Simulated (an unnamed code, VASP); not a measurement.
**Ga4As3P: VASP beside the unnamed code**

```xyz
8
Lattice="4.0357 0.0000 0.0000 0.0000 4.0357 0.0000 0.0000 0.0000 11.2583" Properties=species:S:1:pos:R:3 pbc="T T T"
Ga    2.0179    0.0000    9.9227
Ga    0.0000    2.0179    1.3355
Ga    2.0179    0.0000    4.1975
Ga    0.0000    2.0179    7.0608
P     0.0000    0.0000    0.0000
As    2.0179    2.0179    2.7675
As    0.0000    0.0000    5.6291
As    2.0179    2.0179    8.4908
```

Alike in both runs: functional PBE; k mesh 4 × 4 × 2; occupations gaussian, width 0.1 eV; no spin polarisation.

The unnamed code relaxed the structure, and its values are those at the end. VASP's run is a single point on that final structure, the one shown.

|  | VASP | unnamed code |
| --- | --- | --- |
| version | VASP 6.6.1 | unnamed code |
| potentials or method | VASP PAW PBE potentials, release 64 (Ga_d, P, As) | scalar-relativistic, plane waves, PAW |
| plane-wave cutoff (eV) | 520 | 420 |
| valence electrons in the cell | 72 | 102 |

|  | VASP | unnamed code | unnamed code less VASP |
| --- | --- | --- | --- |
| gap on the k mesh at the Fermi level (eV) | 0.47 | 0.47 | -0.001 |
| least direct gap on the mesh (eV) | 0.47 | 0.47 | -0.001 |
| pressure (GPa) | 0.3 | 0.1 | -0.14 |
| rms of the force components (eV/Å) | 0.016 | 0.012 | -0.0038 |

VASP's potentials hold 72 valence electrons a cell and the unnamed code's 102, so a difference there can come from the potentials and not from the codes.

Cost of the runs:

- unnamed code: 15 s of wall time on 1 thread of an AMD EPYC 9R45 (Zen 5), started by `dft run input.yaml --threads 1 --pin off --max-ram 2560MiB --backend cpu --events-out ev --progress --plain --runs-dir out`.

Each run was timed once on a host shared with other jobs, which can slow it. The unnamed code's time covers its whole relaxation, of 4 steps. The unnamed code was a development build.
